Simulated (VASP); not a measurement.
# As: single point with PBE+D3(BJ)

The system is As, a sheet with vacuum.

```
As
1.0
     3.58087    0.00000    0.00000
    -1.79043    3.10112    0.00000
     0.00000    0.00000   35.37257
As
4
Direct
  0.66667 0.33333 0.24047
  0.33333 0.66667 0.20105
  0.33333 0.66667 0.32494
  0.66667 0.33333 0.36436
```

```json
{"Program": "VASP 6.6.1", "Task": "single point", "Functional": "PBE", "Dispersion": "D3(BJ)", "Potentials or basis": "VASP PAW PBE potentials, release 64 (As)", "Cutoff": "400 eV", "k mesh": "9 × 9 × 1", "Occupations": "gaussian, width 0.02 eV", "Spin": "no spin polarisation", "Dipole correction": "yes", "k mesh for the DOS": "14 × 14 × 1", "Occupations for the DOS": "tetrahedron", "Further INCAR settings": "ALGO = Normal; EDIFF = 1e-06; NELMDL = -8"}
```

The valence electrons inside the program's atomic spheres are As 2.72 and the dispersion energy per atom is -0.282 eV.

Levels at points of the mesh, in eV from the valence-band top:
```csv
k point,band 7,band 8,band 9,band 10,band 11,band 12,band 13,band 14
"(0.00, 0.00, 0.00)",-0.59,-0.46,-0.46,-0.18,1.38,2.19,2.97,2.99
"(0.50, 0.00, 0.00)",-2.62,-2.53,-2.36,-1.81,1.21,1.33,2.38,3.44
```

Run time: 2.7 min on 1 thread of Intel(R) Xeon(R) Processor (Emerald Rapids), on a shared host, peak memory 0.35 GiB.
